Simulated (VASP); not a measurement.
Here is a VASP 6.6.1 calculation.

The input POSCAR:

```
TiS2
1.0
    3.3970007400      0.0000000000      0.0000000000
   -3.3970007400      5.8837778700      0.0000000000
    0.0000000000      0.0000000000      5.6910000000
Ti S
2 4
Direct
    0.0000000000      0.0000000000      0.0000000000
    0.0000000000      0.5000000000      0.0000000000
    0.3333333300      0.3333333300      0.2500000000
    0.3333333300      0.8333333300      0.2500000000
    0.6666666700      0.1666666700      0.7500000000
    0.6666666700      0.6666666700      0.7500000000
```

Contents of INCAR.step1:

```
PREC = Accurate
ENCUT = 550
ISMEAR = 0
SIGMA = 0.05
LREAL = F
LASPH = T
NELM = 120
ISYM = 0
NBANDS = 33
GGA = PE
ALGO = Normal
EDIFF = 1E-5
LWAVE = T
LCHARG = F
GGA_COMPAT = F
```

INCAR.step2

```
PREC = Accurate
ENCUT = 550
EDIFF = 1E-6
ISMEAR = 0
SIGMA = 0.05
LREAL = F
LASPH = T
NELM = 120
ALGO = Normal
ISIF = 2
LWAVE = F
LCHARG = T
METAGGA = R2SCAN
LMIXTAU = T
LELF = T
LVHAR = T
ISYM = 0
NBANDS = 33
ISTART = 1
GGA_COMPAT = F
```

KPOINTS

```
Automatic mesh
0
Gamma
  7 4 4
```

Potentials or basis: VASP PAW PBE potentials, release 64 (Ti_sv, S).

Run with:

```sh
$ cat potpaw_PBE.64/Ti_sv/POTCAR potpaw_PBE.64/S/POTCAR > POTCAR
$ cp INCAR.step1 INCAR
$ mpirun -np 1 vasp_std > vasp.out
$ cp INCAR.step2 INCAR
$ mpirun -np 1 vasp_std > vasp.out
```

Question: Estimate the band gap on the k mesh.

Answer: 0.06 eV.

Question: Predict the largest force.

Answer: 0.224 eV/Å.

Question: Estimate the pressure.

Answer: 1.0 GPa.

Forces on the atoms (eV/Å):
```
Ti   0.000  0.000  0.000
Ti   0.000  0.000  0.000
S    0.001 -0.001 -0.224
S    0.001 -0.001 -0.224
S   -0.001  0.001  0.224
S   -0.001  0.001  0.224
```

Caveat: the PAW data sets were made with another functional, which shifts forces and pressure a little. A k mesh can miss the band edges.

Time and hardware: the r2SCAN single point behind this (6 atoms in its input) needed 13 min of wall time on one MPI rank of Intel Xeon 6975P-C. The host was shared with other jobs.
